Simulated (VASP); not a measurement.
# Pb (Fm-3m) in VASP: single point with PBEsol

Aim: the single point of Pb with PBEsol.

Everything below comes from runs of VASP 6.6.1. Logs are shortened: lines on timing, memory, paths and dates and some standing lists are left out, and cuts for length are marked.

## Step 1: The cell of the first run

Symmetry: Fm-3m, No. 225, cubic system. The conventional cell has a = 4.935 Å, b = 4.935 Å, c = 4.935 Å, α = 90.00°, β = 90.00°, γ = 90.00°. Within 4.6 Å of Pb (site symmetry m-3m) lie 12 Pb at 3.49 Å.

## Step 2: Single point, PBEsol

File INCAR:

```
ALGO = Normal
EDIFF = 1E-6
ENCUT = 500
GGA = PS
GGA_COMPAT = False
ISIF = 2
ISMEAR = 0
LASPH = True
LCHARG = False
LREAL = False
LWAVE = False
NBANDS = 13
NELM = 120
PREC = Accurate
SIGMA = 0.1
```

File KPOINTS:

```
k-points
0
Gamma
  14 14 14
```

File POSCAR:

```
Pb
1.0
    0.0000000000      2.4674042416      2.4674042416
    2.4674042416      0.0000000000      2.4674042416
    2.4674042416      2.4674042416      0.0000000000
Pb
1
Direct
    0.0000000000      0.0000000000      0.0000000000
```

Potentials or basis: VASP PAW PBE potentials, release 64 (Pb_d).

Run with:

```bash
cat potpaw_PBE.64/Pb_d/POTCAR > POTCAR
mpirun -np 1 vasp_std > vasp.out
```

OUTCAR:

```text
EDIFF = 1E-6
   ENCUT = 500
   GGA = PS
   ISIF = 2
   ISMEAR = 0
   LASPH = True
   LREAL = False
   NELM = 120
   PREC = Accurate

 ion  position               nearest neighbor table
   1  0.000  0.000  0.000-

  LATTYP: Found a face centered cubic cell.
 ALAT       =     4.9348084832

  Lattice vectors:

 A1 = (   0.0000000000,   2.4674042416,   2.4674042416)
 A2 = (   2.4674042416,   0.0000000000,   2.4674042416)
 A3 = (   2.4674042416,   2.4674042416,   0.0000000000)

Analysis of symmetry for initial positions (statically):
=====================================================================
 Subroutine PRICEL returns:
 Original cell was already a primitive cell.

 Routine SETGRP: Setting up the symmetry group for a
 face centered cubic supercell.

 Subroutine GETGRP returns: Found 48 space group operations
 (whereof 48 operations were pure point group operations)
 out of a pool of 48 trial point group operations.

The static configuration has the point symmetry O_h .

Analysis of symmetry for dynamics (positions and initial velocities):
=====================================================================
 Subroutine PRICEL returns:
 Original cell was already a primitive cell.

 Routine SETGRP: Setting up the symmetry group for a
 face centered cubic supercell.

 Subroutine GETGRP returns: Found 48 space group operations
 (whereof 48 operations were pure point group operations)
 out of a pool of 48 trial point group operations.

The dynamic configuration has the point symmetry O_h .

 Subroutine INISYM returns: Found 48 space group operations
 (whereof 48 operations are pure point group operations),
 and found     1 'primitive' translations

----------------------------------------------------------------------------------------

                                     Primitive cell

  volume of cell :      30.0435

  direct lattice vectors                    reciprocal lattice vectors
     0.000000000  2.467404242  2.467404242    -0.202642109  0.202642109  0.202642109
     2.467404242  0.000000000  2.467404242     0.202642109 -0.202642109  0.202642109
     2.467404242  2.467404242  0.000000000     0.202642109  0.202642109 -0.202642109

  length of vectors
     3.489436542  3.489436542  3.489436542     0.350986429  0.350986429  0.350986429

  position of ions in fractional coordinates (direct lattice)
     0.000000000  0.000000000  0.000000000

  ion indices of the primitive-cell ions
   primitive index   ion index
                 1           1

----------------------------------------------------------------------------------------

 KPOINTS: k-points

Automatic generation of k-mesh.
 Grid dimensions read from file:
 generate k-points for:   14   14   14

 Generating k-lattice:

  Cartesian coordinates                     Fractional coordinates (reciprocal lattice)
    -0.014474436  0.014474436  0.014474436     0.071428571  0.000000000  0.000000000
     0.014474436 -0.014474436  0.014474436     0.000000000  0.071428571  0.000000000
     0.014474436  0.014474436 -0.014474436     0.000000000  0.000000000  0.071428571

  Length of vectors
     0.025070459  0.025070459  0.025070459

  Shift w.r.t. Gamma in fractional coordinates (k-lattice)
     0.000000000  0.000000000  0.000000000

 Subroutine IBZKPT returns following result:
 ===========================================

 Found    104 irreducible k-points:

 Following reciprocal coordinates:
            Coordinates               Weight
  0.000000  0.000000  0.000000      1.000000
  0.071429  0.000000  0.000000      8.000000
  0.142857  0.000000  0.000000      8.000000
  0.214286  0.000000  0.000000      8.000000
  0.285714  0.000000  0.000000      8.000000
  0.357143  0.000000  0.000000      8.000000
[... 16 lines left out ...]
  0.214286  0.142857  0.000000     24.000000
  0.285714  0.142857  0.000000     24.000000
 [... further k-points ...]
   k-points           NKPTS =    104   k-points in BZ     NKDIM =    104   number of bands    NBANDS=     13
   number of dos      NEDOS =    301   number of ions     NIONS =      1
   total plane-waves  NPLWV =  21952
   dimension x,y,z NGX =    28 NGY =   28 NGZ =   28
   dimension x,y,z NGXF=    56 NGYF=   56 NGZF=   56
   ions per type =               1
   NGX,Y,Z   is equivalent  to a cutoff of  13.34, 13.34, 13.34 a.u.
   NGXF,Y,Z  is equivalent  to a cutoff of  26.68, 26.68, 26.68 a.u.
 SYSTEM =  unknown system
   PREC   = accura    normal or accurate (medium, high low for compatibility)
   ISTART =      0    job   : 0-new  1-cont  2-samecut
   ICHARG =      2    charge: 1-file 2-atom 10-const
   ISPIN  =      1    spin polarized calculation?
   LNONCOLLINEAR =      F non collinear calculations
   LSORBIT =      F    spin-orbit coupling
   LASPH  =      T    aspherical Exc in radial PAW
   ENCUT  =  500.0 eV  36.75 Ry    6.06 a.u.   6.36  6.36  6.36*2*pi/ulx,y,z
   NELM   =    120;   NELMIN=  2; NELMDL= -5     # of ELM steps
   EDIFF  = 0.1E-05   stopping-criterion for ELM
   LREAL  =      F    real-space projection
   EDIFFG = 0.1E-04   stopping-criterion for IOM
   NSW    =      0    number of steps for IOM
   IBRION =     -1    ionic relax: 0-MD 1-quasi-New 2-CG
   NFREE  =      0    steps in history (QN), initial steepest desc. (CG)
   ISIF   =      2    stress and relaxation
   ISYM   =      2    0-nonsym 1-usesym 2-fastsym
   POTIM  = 0.5000    time-step for ionic-motion
   TEBEG  =    0.0;   TEEND  =   0.0 temperature during run
   PSTRESS=    0.0 pullay stress
   NELECT =      14.0000    total number of electrons
   NUPDOWN=      -1.0000    fix difference up-down
   EMIN   =  10.00;   EMAX   =-10.00  energy-range for DOS
   EFERMI =   0.00;   METHOD = LEGACY
   ISMEAR =     0;   SIGMA  =   0.10  broadening in eV -4-tet -1-fermi 0-gaus
   EFERMI_NEDOS =   21; number of points for ismear=-14 and -15
   IALGO  =     38    algorithm
   IMIX   =      4    mixing-type and parameters
     AMIX     =   0.40;   BMIX     =  1.00
     AMIX_MAG =   1.60;   BMIX_MAG =  1.00
  volume/ion in A,a.u.               =      30.04       202.74
  Fermi-wavevector in a.u.,A,eV,Ry     =   1.269211  2.398461 21.917583  1.610897
  Thomas-Fermi vector in A             =   2.402265
   LORBIT       =      0    0 simple, 1 ext, 2 COOP (PROOUT), +10 PAW based schemes
   GGA     = PS    functional components
   LHFCALC =     F    Hartree Fock is set to
   AEXX    =    0.0000 exact exchange contribution
   IVDW    =     0    specifies the selected vdW correction
   LEPSILON=     F    determine dielectric tensor
   LRPA    =     F    only Hartree local field effects (RPA)
 non-spin polarized calculation
 Gauss-broadening in eV      SIGMA  =   0.10
  energy-cutoff  :      500.00
  volume of cell :       30.04
 maximum number of plane-waves:       778
 NGX is ok and might be reduce to    28

 number of electron      13.9999999 magnetization

 Free energy of the ion-electron system (eV)
  ---------------------------------------------------
  ext. energy  EPLUGINS =         0.00000000
  ---------------------------------------------------
  free energy    TOTEN  =        -4.00366369 eV

  energy without entropy =       -4.00158067  energy(sigma->0) =       -4.00262218

 E-fermi :   7.2377     XC(G=0): -10.3856

 val. band max:        7.2352057514   @ k =  -0.2857   0.2857   0.0714
 cond. band min:       7.2524930763   @ k =   0.3571   0.2143   0.0000
 fundamental gap:      0.0172873250
 Fermi energy:         7.2377186950

 k-point     1 :       0.0000    0.0000    0.0000
  band No.  band energies     occupation
      1      -9.7889      2.00000
      2      -9.7889      2.00000
      3      -9.7889      2.00000
      4      -9.6428      2.00000
      5      -9.6428      2.00000
      6      -4.6270      2.00000
      7      14.6893      0.00000
      8      14.6893      0.00000
      9      14.6893      0.00000
     10      16.9736      0.00000
     11      18.6384      0.00000
     12      19.7518      0.00000
     13      19.7518      0.00000

 k-point     2 :       0.0714    0.0000    0.0000
  band No.  band energies     occupation
      1      -9.7892      2.00000
      2      -9.7812      2.00000
      3      -9.7812      2.00000
      4      -9.6434      2.00000
      5      -9.6434      2.00000
      6      -4.5277      2.00000
      7      13.4818      0.00000
      8      14.5640      0.00000
      9      14.5640      0.00000
     10      16.7515      0.00000
     11      19.1616      0.00000
     12      19.9745      0.00000
     13      19.9745      0.00000

 k-point     3 :       0.1429    0.0000    0.0000
  band No.  band energies     occupation
      1      -9.7907      2.00000
      2      -9.7637      2.00000
      3      -9.7637      2.00000
      4      -9.6408      2.00000
      5      -9.6408      2.00000
      6      -4.2295      2.00000
      7      11.2917      0.00000
      8      14.2457      0.00000
      9      14.2457      0.00000
     10      16.4798      0.00000
     11      19.9323      0.00000
     12      20.4174      0.00000
     13      20.4893      0.00000

 k-point     4 :       0.2143    0.0000    0.0000
  band No.  band energies     occupation
      1      -9.7951      2.00000
      2      -9.7520      2.00000
      3      -9.7520      2.00000
      4      -9.6231      2.00000
      5      -9.6231      2.00000
      6      -3.7337      2.00000
      7       9.0412      0.00000
      8      13.8434      0.00000
      9      13.8434      0.00000
     10      16.2791      0.00000
     11      19.2062      0.00000
     12      19.9489      0.00000
     13      19.9489      0.00000

 k-point     5 :       0.2857    0.0000    0.0000
  band No.  band energies     occupation
      1      -9.8026      2.00000
      2      -9.7550      2.00000
      3      -9.7550      2.00000
      4      -9.5865      2.00000
      5      -9.5865      2.00000
      6      -3.0510      2.00000
      7       6.9317      1.99998
      8      13.4469      0.00000
      9      13.4469      0.00000
     10      16.1777      0.00000
     11      18.3096      0.00000
     12      19.3052      0.00000
     13      19.3052      0.00000

 k-point     6 :       0.3571    0.0000    0.0000
  band No.  band energies     occupation
      1      -9.8115      2.00000
      2      -9.7652      2.00000
      3      -9.7652      2.00000
      4      -9.5455      2.00000
      5      -9.5455      2.00000
      6      -2.2208      2.00000
      7       5.0602      2.00000
      8      13.1188      0.00000
      9      13.1188      0.00000
     10      16.1843      0.00000
     11      17.5811      0.00000
     12      18.8332      0.00000
     13      18.8332      0.00000

 k-point     7 :       0.4286    0.0000    0.0000
  band No.  band energies     occupation
      1      -9.8188      2.00000
      2      -9.7742      2.00000
      3      -9.7742      2.00000
      4      -9.5149      2.00000
      5      -9.5149      2.00000
      6      -1.3751      2.00000
      7       3.5828      2.00000
      8      12.9036      0.00000
      9      12.9036      0.00000
     10      16.2987      0.00000
     11      17.0336      0.00000
     12      18.5499      0.00000
     13      18.5499      0.00000
[... 193 lines left out ...]
 k-point    20 :      -0.1429    0.0714    0.0000
  band No.  band energies     occupation
      1      -9.7943      2.00000
      2      -9.7521      2.00000
      3      -9.7499      2.00000
      4      -9.6558      2.00000
      5      -9.6202      2.00000
      6      -3.9979      2.00000
      7      10.5129      0.00000
      8      12.6811      0.00000
      9      14.6760      0.00000
     10      16.9025      0.00000
     11      19.0819      0.00000
     12      19.8259      0.00000
     13      19.8783      0.00000

 k-point    21 :      -0.0714    0.0714    0.0000
  band No.  band energies     occupation
      1      -9.7926      2.00000
      2      -9.7718      2.00000
      3      -9.7647      2.00000
      4      -9.6520      2.00000
      5      -9.6353      2.00000
      6      -4.3622      2.00000
      7      12.4850      0.00000
      8      13.4441      0.00000
      9      14.7904      0.00000
     10      16.8068      0.00000
     11      19.2628      0.00000
     12      19.8623      0.00000
     13      20.3106      0.00000

 k-point    22 :       0.1429    0.1429    0.0000
  band No.  band energies     occupation
      1      -9.8213      2.00000
      2      -9.7318      2.00000
      3      -9.7318      2.00000
      4      -9.6781      2.00000
      5      -9.6189      2.00000
      6      -4.0975      2.00000
      7      12.2586      0.00000
      8      12.9497      0.00000
      9      12.9497      0.00000
     10      15.7990      0.00000
     11      17.7413      0.00000
     12      21.8452      0.00000
     13      22.0209      0.00000

 k-point    23 :       0.2143    0.1429    0.0000
  band No.  band energies     occupation
      1      -9.8312      2.00000
      2      -9.7153      2.00000
      3      -9.7078      2.00000
      4      -9.6836      2.00000
      5      -9.6026      2.00000
      6      -3.7340      2.00000
      7      10.5182      0.00000
      8      12.3866      0.00000
      9      12.7120      0.00000
     10      15.8495      0.00000
     11      16.8525      0.00000
     12      21.4773      0.00000
     13      22.3280      0.00000

 k-point    24 :       0.2857    0.1429    0.0000
  band No.  band energies     occupation
      1      -9.8321      2.00000
      2      -9.7290      2.00000
      3      -9.6996      2.00000
      4      -9.6565      2.00000
      5      -9.5712      2.00000
      6      -3.1776      2.00000
      7       8.4615      0.00000
      8      11.9650      0.00000
      9      12.2251      0.00000
     10      15.6529      0.00000
     11      17.2736      0.00000
     12      21.0516      0.00000
     13      21.6522      0.00000

 [... further k-points ...]
[... 5 lines left out ...]
  --------------------------------------------------------------------------------------
  -------------------------------------------------------------------------------------
  Total       -0.0151871     -0.0151871     -0.0151871      0.0000000      0.0000000     -0.0000000
  in kB       -0.8099041     -0.8099041     -0.8099041      0.0000000      0.0000000     -0.0000000
  external PRESSURE =      -0.8099041 kB  Pullay stress =       0.0000000 kB

 VOLUME and BASIS-vectors are now :
 -----------------------------------------------------------------------------
  energy-cutoff  :      500.00
  volume of cell :       30.04
      direct lattice vectors                 reciprocal lattice vectors
     0.000000000  2.467404242  2.467404242    -0.202642109  0.202642109  0.202642109
     2.467404242  0.000000000  2.467404242     0.202642109 -0.202642109  0.202642109
     2.467404242  2.467404242  0.000000000     0.202642109  0.202642109 -0.202642109

 POSITION                                       TOTAL-FORCE (eV/Angst)
 -----------------------------------------------------------------------------------
      0.00000      0.00000      0.00000        -0.000000      0.000000     -0.000000
 -----------------------------------------------------------------------------------
    total drift:                               -0.000000     -0.000000     -0.000000

  FREE ENERGIE OF THE ION-ELECTRON SYSTEM (eV)
  ---------------------------------------------------
  free  energy   TOTEN  =        -4.0036636929 eV

  energy  without entropy=       -4.0015806736  energy(sigma->0) =       -4.00262218
```

Run time: 56 s. Hardware: 1 thread of Intel Xeon (Emerald Rapids), shared host; peak memory 0.18 GiB.

What came out:

```yaml
Free_energy: -4.0037 eV
Pressure: -0.1 GPa
Band_gap_on_the_k_mesh: zero (bands 7 and 8 overlap by 9.07 eV)
```

Caveat: the PAW data sets were made with another functional, which shifts forces and pressure a little; spin-orbit coupling is left out, which moves the levels of the heavy elements.
